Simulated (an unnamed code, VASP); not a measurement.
**ZrMnN2 in VASP and in the unnamed code**

```
Zr Mn N
1.0
     3.82181    0.00000    0.00000
     0.00000    3.82181    0.00000
     0.00000    0.00000    2.75339
Zr Mn N
1 1 2
Direct
  0.50000 0.50000 0.50000
  0.00000 0.00000 0.50000
  0.00000 0.50000 0.00000
  0.50000 0.00000 0.00000
```

Alike in both runs: functional PBE; k mesh 12 × 12 × 16; occupations gaussian, width 0.1 eV; collinear spin.

The unnamed code relaxed the structure, and its values are those at the end. VASP's run is a single point on that final structure, the one shown.

```csv
,VASP,unnamed code
version,VASP 6.6.1,unnamed code
potentials or method,"VASP PAW PBE potentials, release 64 (Zr_sv, Mn_pv, N)","scalar-relativistic, plane waves, PAW"
plane-wave cutoff (eV),520,420
valence electrons in the cell,35,37
```

```tsv
	VASP	unnamed code	unnamed code less VASP
gap on the k mesh at the Fermi level (eV)	none	none	-
pressure (GPa)	0.4	0.0	-0.39
net moment per atom (μB)	0.58	0.58	-0.003
size of the moment on the site where the two differ most (μB)	2.66	2.53	-0.126
```

Site moments also hang on the region over which each program counts them. A gap of «none» marks a metal or a gap that the smearing closes. VASP's potentials hold 35 valence electrons a cell and the unnamed code's 37, so a difference there can come from the potentials and not from the codes.

Cost of the runs:

- unnamed code: 108 s of wall time on 1 thread of an AMD EPYC 7R13 (Zen 3), started by `dft run input.yaml --threads 1 --pin off --max-ram 2560MiB --backend cpu --events-out ev --progress --plain --runs-dir out`.

Each time is that of a single run on a host shared with other jobs, which can slow it. The unnamed code's time covers its whole relaxation, of 4 steps. The unnamed code was a development build. These times show the scale of the cost.
